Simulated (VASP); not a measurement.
# Cu (C2/m) in VASP: a series of runs

Cu is run at these levels: LDA; tasks: single point.

Everything below comes from runs of VASP 6.6.1. Logs are shortened: lines on timing, memory, paths and dates and some standing lists are left out, and cuts for length are marked.

### 1 The cell of the first run

The structure is monoclinic, space group C2/m (No. 12). Conventional cell: a = 4.310 Å, b = 2.488 Å, c = 4.064 Å, α = 90.00°, β = 90.00°, γ = 90.00°. Cu (site symmetry m) has 12 Cu at 2.12 to 2.79 Å within 2.8 Å.

### 2 Single point, LDA (atoms displaced along several vibrational modes)

INCAR

```
SYSTEM = Cu
PREC     = Accurate       ! precision mode
ENCUT    = 520            ! plane-wave cutoff, eV
EDIFF    = 1E-6           ! SCF threshold, eV
ISMEAR   = 0              ! smearing method
SIGMA    = 0.15           ! smearing width, eV
LREAL    = .FALSE.        ! projectors in reciprocal space
LASPH    = .TRUE.         ! aspherical terms in the spheres
NELM     = 80             ! most SCF steps
ALGO     = Fast           ! electronic algorithm
ISIF     = 2              ! what is computed and relaxed
LWAVE    = .FALSE.        ! write WAVECAR
LCHARG   = .FALSE.        ! write CHGCAR
NBANDS   = 18             ! bands
```

KPOINTS

```
Automatic mesh
0
G
  21 21 12
  0 0 0
```

POSCAR

```
Cu
1.0
    2.4883286535      0.0000000000      0.0000000000
   -1.2441643268      2.1549558269      0.0000000000
    0.0000000000      0.0000000000      4.0637143877
Cu
2
Direct
    0.3653525511      0.7307051023      0.2180095628
    0.6346474489      0.2692948977      0.7819904372
```

Potentials or basis: VASP PAW LDA potentials, release 64 (Cu).

The run is started by

```sh
$ cat potpaw_LDA.64/Cu/POTCAR > POTCAR
$ mpirun -np 1 vasp_std > vasp.out
```

OUTCAR:

```text
SYSTEM = Cu
   PREC = Accurate
   ENCUT = 520
   EDIFF = 1E-6
   ISMEAR = 0
   LREAL = .FALSE.
   LASPH = .TRUE.
   NELM = 80
   ISIF = 2

 ion  position               nearest neighbor table
   1  0.365  0.731  0.218-   2 2.12   2 2.38   2 2.38   2 2.57   2 2.79   2 2.79
   2  0.635  0.269  0.782-   1 2.12   1 2.38   1 2.38   1 2.57   1 2.79   1 2.79

  LATTYP: Found a hexagonal cell.
 ALAT       =     2.4883286535
 C/A-ratio  =     1.6331099921

  Lattice vectors:

 A1 = (   2.4883286535,   0.0000000000,   0.0000000000)
 A2 = (  -1.2441643268,   2.1549558269,   0.0000000000)
 A3 = (   0.0000000000,   0.0000000000,   4.0637143877)

Analysis of symmetry for initial positions (statically):
=====================================================================
 Subroutine PRICEL returns:
 Original cell was already a primitive cell.

 Routine SETGRP: Setting up the symmetry group for a
 hexagonal supercell.

 Subroutine GETGRP returns: Found  4 space group operations
 (whereof  4 operations were pure point group operations)
 out of a pool of 24 trial point group operations.

The static configuration has the point symmetry C_2h.

Analysis of symmetry for dynamics (positions and initial velocities):
=====================================================================
 Subroutine PRICEL returns:
 Original cell was already a primitive cell.

 Routine SETGRP: Setting up the symmetry group for a
 hexagonal supercell.

 Subroutine GETGRP returns: Found  4 space group operations
 (whereof  4 operations were pure point group operations)
 out of a pool of 24 trial point group operations.

The dynamic configuration has the point symmetry C_2h.

 Subroutine INISYM returns: Found  4 space group operations
 (whereof  4 operations are pure point group operations),
 and found     1 'primitive' translations

----------------------------------------------------------------------------------------

                                     Primitive cell

  volume of cell :      21.7906

  direct lattice vectors                    reciprocal lattice vectors
     2.488328653  0.000000000  0.000000000     0.401876174  0.232023317  0.000000000
    -1.244164327  2.154955827  0.000000000     0.000000000  0.464046635  0.000000000
     0.000000000  0.000000000  4.063714388     0.000000000  0.000000000  0.246080286

  length of vectors
     2.488328653  2.488328654  4.063714388     0.464046635  0.464046635  0.246080286

  position of ions in fractional coordinates (direct lattice)
     0.365352551  0.730705102  0.218009563
     0.634647449  0.269294898  0.781990437

  ion indices of the primitive-cell ions
   primitive index   ion index
                 1           1
                 2           2

----------------------------------------------------------------------------------------

 KPOINTS: Automatic mesh

Automatic generation of k-mesh.
 Grid dimensions read from file:
 generate k-points for:   21   21   12

 Generating k-lattice:

  Cartesian coordinates                     Fractional coordinates (reciprocal lattice)
     0.019136961  0.011048729  0.000000000     0.047619048  0.000000000  0.000000000
     0.000000000  0.022097459  0.000000000     0.000000000  0.047619048  0.000000000
     0.000000000  0.000000000  0.020506691     0.000000000  0.000000000  0.083333333

  Length of vectors
     0.022097459  0.022097459  0.020506691

  Shift w.r.t. Gamma in fractional coordinates (k-lattice)
     0.000000000  0.000000000  0.000000000

 Subroutine IBZKPT returns following result:
 ===========================================

 Found   1397 irreducible k-points:

 Following reciprocal coordinates:
            Coordinates               Weight
  0.000000  0.000000  0.000000      1.000000
  0.047619  0.000000  0.000000      4.000000
  0.000000  0.047619  0.000000      2.000000
  0.095238  0.000000  0.000000      4.000000
  0.000000  0.095238  0.000000      2.000000
  0.142857 -0.000000  0.000000      4.000000
[... 16 lines left out ...]
 -0.095238  0.047619  0.000000      2.000000
  0.095238  0.047619  0.000000      4.000000
 [... further k-points ...]
   k-points           NKPTS =   1397   k-points in BZ     NKDIM =   1397   number of bands    NBANDS=     18
   number of dos      NEDOS =    301   number of ions     NIONS =      2
   total plane-waves  NPLWV =  12000
   dimension x,y,z NGX =    20 NGY =   20 NGZ =   30
   dimension x,y,z NGXF=    40 NGYF=   40 NGZF=   60
   ions per type =               2
   NGX,Y,Z   is equivalent  to a cutoff of  13.36, 13.36, 12.27 a.u.
   NGXF,Y,Z  is equivalent  to a cutoff of  26.72, 26.72, 24.55 a.u.
 SYSTEM =  Cu
   PREC   = accura    normal or accurate (medium, high low for compatibility)
   ISTART =      0    job   : 0-new  1-cont  2-samecut
   ICHARG =      2    charge: 1-file 2-atom 10-const
   ISPIN  =      1    spin polarized calculation?
   LNONCOLLINEAR =      F non collinear calculations
   LSORBIT =      F    spin-orbit coupling
   LASPH  =      T    aspherical Exc in radial PAW
   ENCUT  =  520.0 eV  38.22 Ry    6.18 a.u.   4.63  4.63  7.56*2*pi/ulx,y,z
   NELM   =     80;   NELMIN=  2; NELMDL= -5     # of ELM steps
   EDIFF  = 0.1E-05   stopping-criterion for ELM
   LREAL  =      F    real-space projection
   EDIFFG = 0.1E-04   stopping-criterion for IOM
   NSW    =      0    number of steps for IOM
   IBRION =     -1    ionic relax: 0-MD 1-quasi-New 2-CG
   NFREE  =      0    steps in history (QN), initial steepest desc. (CG)
   ISIF   =      2    stress and relaxation
   ISYM   =      2    0-nonsym 1-usesym 2-fastsym
   POTIM  = 0.5000    time-step for ionic-motion
   TEBEG  =    0.0;   TEEND  =   0.0 temperature during run
   PSTRESS=    0.0 pullay stress
   NELECT =      22.0000    total number of electrons
   NUPDOWN=      -1.0000    fix difference up-down
   EMIN   =  10.00;   EMAX   =-10.00  energy-range for DOS
   EFERMI =   0.00;   METHOD = LEGACY
   ISMEAR =     0;   SIGMA  =   0.15  broadening in eV -4-tet -1-fermi 0-gaus
   EFERMI_NEDOS =   21; number of points for ismear=-14 and -15
   IALGO  =     68    algorithm
   IMIX   =      4    mixing-type and parameters
     AMIX     =   0.40;   BMIX     =  1.00
     AMIX_MAG =   1.60;   BMIX_MAG =  1.00
  volume/ion in A,a.u.               =      10.90        73.53
  Fermi-wavevector in a.u.,A,eV,Ry     =   1.642326  3.103546 36.698093  2.697234
  Thomas-Fermi vector in A             =   2.732647
   LORBIT       =      0    0 simple, 1 ext, 2 COOP (PROOUT), +10 PAW based schemes
   GGA     = CA    functional components
   LHFCALC =     F    Hartree Fock is set to
   AEXX    =    0.0000 exact exchange contribution
   IVDW    =     0    specifies the selected vdW correction
   LEPSILON=     F    determine dielectric tensor
   LRPA    =     F    only Hartree local field effects (RPA)
 non-spin polarized calculation
 RMM-DIIS sequential band-by-band and
 Gauss-broadening in eV      SIGMA  =   0.15
  energy-cutoff  :      520.00
  volume of cell :       21.79
 maximum number of plane-waves:       602
   NGX =  9   NGY =  9   NGZ = 15

 number of electron      21.9999991 magnetization

 Free energy of the ion-electron system (eV)
  ---------------------------------------------------
  ext. energy  EPLUGINS =         0.00000000
  ---------------------------------------------------
  free energy    TOTEN  =        -8.95708849 eV

  energy without entropy =       -8.95007431  energy(sigma->0) =       -8.95358140

 E-fermi :   8.4445     XC(G=0): -13.5344

 val. band max:        8.4414599042   @ k =  -0.4762   0.2857   0.4167
 cond. band min:       8.4529680805   @ k =   0.4762   0.4286   0.2500
 fundamental gap:      0.0115081763
 Fermi energy:         8.4445407610

 k-point     1 :       0.0000    0.0000    0.0000
  band No.  band energies     occupation
      1      -1.6238      2.00000
      2       2.6621      2.00000
      3       4.6576      2.00000
      4       4.9999      2.00000
      5       5.0149      2.00000
      6       5.0694      2.00000
[... 10 lines left out ...]
     17      31.9311      0.00000
     18      32.3585      0.00000

 k-point     2 :       0.0476    0.0000    0.0000
  band No.  band energies     occupation
      1      -1.5463      2.00000
      2       2.7062      2.00000
      3       4.6454      2.00000
      4       4.9886      2.00000
      5       5.0262      2.00000
      6       5.0714      2.00000
[... 10 lines left out ...]
     17      33.2681      0.00000
     18      34.0360      0.00000

 k-point     3 :       0.0000    0.0476    0.0000
  band No.  band energies     occupation
      1      -1.5458      2.00000
      2       2.7099      2.00000
      3       4.6446      2.00000
      4       4.9662      2.00000
      5       5.0388      2.00000
      6       5.0953      2.00000
[... 10 lines left out ...]
     17      32.6506      0.00000
     18      33.8713      0.00000

 k-point     4 :       0.0952    0.0000    0.0000
  band No.  band energies     occupation
      1      -1.3158      2.00000
      2       2.8319      2.00000
      3       4.5896      2.00000
      4       4.9571      2.00000
      5       5.0225      2.00000
      6       5.1280      2.00000
[... 10 lines left out ...]
     17      33.9021      0.00000
     18      34.6851      0.00000

 k-point     5 :       0.0000    0.0952    0.0000
  band No.  band energies     occupation
      1      -1.3135      2.00000
      2       2.8479      2.00000
      3       4.6013      2.00000
      4       4.8736      2.00000
      5       5.1031      2.00000
      6       5.1722      2.00000
[... 10 lines left out ...]
     17      33.5241      0.00000
     18      33.9060      0.00000

 k-point     6 :       0.1429   -0.0000    0.0000
  band No.  band energies     occupation
      1      -0.9387      2.00000
      2       3.0171      2.00000
      3       4.4607      2.00000
      4       4.9370      2.00000
      5       4.9879      2.00000
      6       5.1631      2.00000
[... 10 lines left out ...]
     17      32.3093      0.00000
     18      33.8571      0.00000

 k-point     7 :       0.0000    0.1429    0.0000
  band No.  band energies     occupation
      1      -0.9328      2.00000
      2       3.0578      2.00000
      3       4.5210      2.00000
      4       4.7401      2.00000
      5       5.1826      2.00000
      6       5.2892      2.00000
[... 10 lines left out ...]
     17      32.1271      0.00000
     18      34.0421      0.00000

 k-point     8 :       0.1905    0.0000    0.0000
  band No.  band energies     occupation
      1      -0.4273      2.00000
      2       3.2207      2.00000
      3       4.2638      2.00000
      4       4.8868      2.00000
      5       4.9408      2.00000
      6       4.9871      2.00000
[... 10 lines left out ...]
     17      30.1506      0.00000
     18      31.9872      0.00000
[... 229 lines left out ...]
     17      22.2759      0.00000
     18      28.5436      0.00000

 k-point    20 :       0.4762   -0.0000    0.0000
  band No.  band energies     occupation
      1       2.7851      2.00000
      2       3.0775      2.00000
      3       3.3978      2.00000
      4       4.6937      2.00000
      5       5.3446      2.00000
      6       5.4259      2.00000
[... 10 lines left out ...]
     17      22.4540      0.00000
     18      27.4912      0.00000

 k-point    21 :       0.0000    0.4762    0.0000
  band No.  band energies     occupation
      1       3.0533      2.00000
      2       3.2521      2.00000
      3       3.5974      2.00000
      4       4.7122      2.00000
      5       4.8296      2.00000
      6       4.9579      2.00000
[... 10 lines left out ...]
     17      22.0411      0.00000
     18      28.4748      0.00000

 k-point    22 :       0.0476    0.0476    0.0000
  band No.  band energies     occupation
      1      -1.3912      2.00000
      2       2.7986      2.00000
      3       4.6160      2.00000
      4       4.9283      2.00000
      5       5.0798      2.00000
      6       5.1056      2.00000
[... 10 lines left out ...]
     17      32.3780      0.00000
     18      34.0441      0.00000

 k-point    23 :      -0.0952    0.0476    0.0000
  band No.  band energies     occupation
      1      -1.3929      2.00000
      2       2.7883      2.00000
      3       4.6063      2.00000
      4       4.9808      2.00000
      5       4.9883      2.00000
      6       5.1320      2.00000
[... 10 lines left out ...]
     17      33.9206      0.00000
     18      34.5859      0.00000

 k-point    24 :       0.0952    0.0476    0.0000
  band No.  band energies     occupation
      1      -1.0866      2.00000
      2       2.9575      2.00000
      3       4.5371      2.00000
      4       4.8929      2.00000
      5       5.0769      2.00000
      6       5.1364      2.00000
[... 10 lines left out ...]
     17      33.4958      0.00000
     18      33.9274      0.00000

 [... further k-points ...]

------------------------ aborting loop because EDIFF is reached ----------------------------------------

  FORCE on cell =-STRESS in cart. coord.  units (eV):
  Direction    XX          YY          ZZ          XY          YZ          ZX
  --------------------------------------------------------------------------------------
  -------------------------------------------------------------------------------------
  Total        0.2575809      1.7282901      3.1905894     -0.0000000     -1.3634590      0.0000000
  in kB       18.9389119    127.0743588    234.5914633     -0.0000000   -100.2497702      0.0000000
  external PRESSURE =     126.8682447 kB  Pullay stress =       0.0000000 kB

 VOLUME and BASIS-vectors are now :
 -----------------------------------------------------------------------------
  energy-cutoff  :      520.00
  volume of cell :       21.79
      direct lattice vectors                 reciprocal lattice vectors
     2.488328653  0.000000000  0.000000000     0.401876174  0.232023317  0.000000000
    -1.244164327  2.154955827  0.000000000     0.000000000  0.464046635  0.000000000
     0.000000000  0.000000000  4.063714388     0.000000000  0.000000000  0.246080286

 POSITION                                       TOTAL-FORCE (eV/Angst)
 -----------------------------------------------------------------------------------
     -0.00000      1.57464      0.88593         0.000000     -0.988160      3.015153
      1.24416      0.58032      3.17779        -0.000000      0.988160     -3.015153
 -----------------------------------------------------------------------------------
    total drift:                                0.000000     -0.000000      0.000000

  FREE ENERGIE OF THE ION-ELECTRON SYSTEM (eV)
  ---------------------------------------------------
  free  energy   TOTEN  =        -8.9570884883 eV

  energy  without entropy=       -8.9500743050  energy(sigma->0) =       -8.95358140
```

Run time: 18 min. Hardware: 1 thread of Intel Xeon 8259CL, shared host; peak memory 0.51 GiB.

Results:

* Free energy: -8.9571 eV
* Pressure: 12.7 GPa
* Largest force: 3.173 eV/Å
* Band gap on the k mesh: zero (bands 11 and 12 overlap by 6.11 eV)

Forces on the atoms (eV/Å):
```
Cu   0.000 -0.988  3.015
Cu   0.000  0.988 -3.015
```

Stress tensor (GPa, compression positive):
```
  1.89   0.00   0.00
  0.00  12.71 -10.02
  0.00 -10.02  23.46
```

Caveat: the cell differs from its parent crystal (atoms displaced along several vibrational modes); the stress differs along the axes, from 2 to 23 GPa; forces of over 1 eV/Å act on the atoms, so gaps and moduli don't describe the material at rest.

### 3 Single point, LDA (atoms displaced along several vibrational modes)

INCAR

```
PREC = Accurate
ENCUT = 520
EDIFF = 1E-6
ISMEAR = 0
SIGMA = 0.15
LREAL = F
LASPH = T
NELM = 60
ALGO = Fast
ISIF = 2
LWAVE = F
LCHARG = T
GGA = CA
LELF = T
LVHAR = T
NBANDS = 18
```

KPOINTS

```
Automatic mesh
0
Gamma
  21 21 12
```

POSCAR

```
Cu
1.0
    2.4883286535      0.0000000000      0.0000000000
   -1.2441643268      2.1549558269      0.0000000000
    0.0000000000      0.0000000000      4.0637143877
Cu
2
Direct
    0.3013141155      0.6026282310      0.2180095628
    0.6986858845      0.3973717690      0.7819904372
```

Potentials or basis: VASP PAW LDA potentials, release 64 (Cu).

The run is started by

```sh
$ cat potpaw_LDA.64/Cu/POTCAR > POTCAR
$ mpirun -np 1 vasp_std > vasp.out
```

Run time: 18 min. Hardware: 1 thread of Intel Xeon 8259CL, shared host; peak memory 0.51 GiB.

The run converged. Its results:

- Free energy: -9.0110 eV
- Pressure: 11.5 GPa
- Largest force: 2.870 eV/Å
- Band gap on the k mesh: zero (bands 11 and 12 overlap by 6.09 eV)

Forces on the atoms (eV/Å):
```
Cu   0.000  0.416  2.840
Cu   0.000 -0.416 -2.840
```

Stress tensor (GPa, compression positive):
```
13.72  0.00  0.00
 0.00  0.42  4.42
 0.00  4.42 20.22
```

Levels at points of the mesh, in eV from the Fermi level:
```csv
k point,band 7,band 8,band 9,band 10,band 11,band 12,band 13,band 14,band 15,band 16
"(0.00, 0.00, 0.00)",-3.08,-2.84,-2.34,-2.21,-1.57,-0.99,3.83,21.56,22.32,22.82
"(0.00, 0.00, 0.50)",-3.46,-3.05,-2.62,-2.17,-2.09,-1.88,11.42,14.77,22.52,23.08
```

Caveat: the cell differs from its parent crystal (atoms displaced along several vibrational modes); the stress differs along the axes, from 0 to 20 GPa; forces of over 1 eV/Å act on the atoms, so gaps and moduli don't describe the material at rest.

### 4 Single point, LDA (atoms displaced along several vibrational modes)

INCAR

```
ALGO = Fast ; EDIFF = 1E-6
ENCUT = 520 ; ISIF = 2
ISMEAR = 0 ; LASPH = True
LCHARG = True ; LELF = True
LREAL = False ; LVHAR = True
LWAVE = False ; NBANDS = 18
NELM = 60 ; PREC = Accurate
SIGMA = 0.15
```

KPOINTS

```
k-points
0
Gamma
  21 21 12
```

POSCAR

```
Cu
1.0
    2.4883286535      0.0000000000      0.0000000000
   -1.2441643268      2.1549558269      0.0000000000
    0.0000000000      0.0000000000      4.0637143877
Cu
2
Direct
    0.3653525511      0.7307051023      0.2340047814
    0.6346474489      0.2692948977      0.7659952186
```

The run is started by

```sh
$ cat potpaw_LDA.64/Cu/POTCAR > POTCAR
$ mpirun -np 1 vasp_std > vasp.out
```

It took 17 min on 1 thread of Intel Xeon 8259CL, shared host; peak memory 0.51 GiB.

The run converged. Its results:

- Free energy: -9.2382 eV
- Pressure: 5.1 GPa
- Largest force: 1.536 eV/Å
- Band gap on the k mesh: zero (bands 11 and 12 overlap by 6.27 eV)

Forces in eV/Å, atoms in the order of the input:
```
Cu   0.000 -0.682  1.376
Cu   0.000  0.682 -1.376
```

Stress tensor (GPa, compression positive):
```
-1.73  0.00  0.00
 0.00  5.64 -4.52
 0.00 -4.52 11.26
```

Levels at points of the mesh, in eV from the Fermi level:
```
           k point  band 7  band 8  band 9  band 10  band 11  band 12  band 13  band 14  band 15  band 16
(0.00, 0.00, 0.00)   -3.02   -2.86   -2.36    -2.19    -1.69    -1.16     4.07    21.57    23.39    23.50
(0.00, 0.00, 0.50)   -3.30   -3.13   -2.38    -2.08    -2.04    -2.03    12.25    13.99    22.71    22.95
```

Caveat: the cell differs from its parent crystal (atoms displaced along several vibrational modes); the stress differs along the axes, from -2 to 11 GPa; forces of over 1 eV/Å act on the atoms, so gaps and moduli don't describe the material at rest.

### 5 The runs side by side

```tsv
cell	gap on the mesh (eV)	pressure (GPa)	largest force (eV/Å)
as given, atomic positions A	none	12.7	3.17
as given, atomic positions B	none	11.5	2.87
as given, atomic positions C	none	5.1	1.54
```

Alike in all rows: task single point; level LDA; potentials or basis VASP PAW LDA potentials, release 64 (Cu); no spin polarisation; k mesh 21 × 21 × 12; cutoff (eV) 520; smearing gaussian 0.15 eV.

Caveats: forces of over 1 eV/Å act on the atoms, so gaps and moduli don't describe the material at rest; the stress differs along the axes, from 2 to 23 GPa (at least some runs); the stress differs along the axes, from 0 to 20 GPa (at least some runs); the stress differs along the axes, from -2 to 11 GPa (at least some runs).

Total energies depend on the potentials used, so only differences within one code and one set of settings carry meaning.
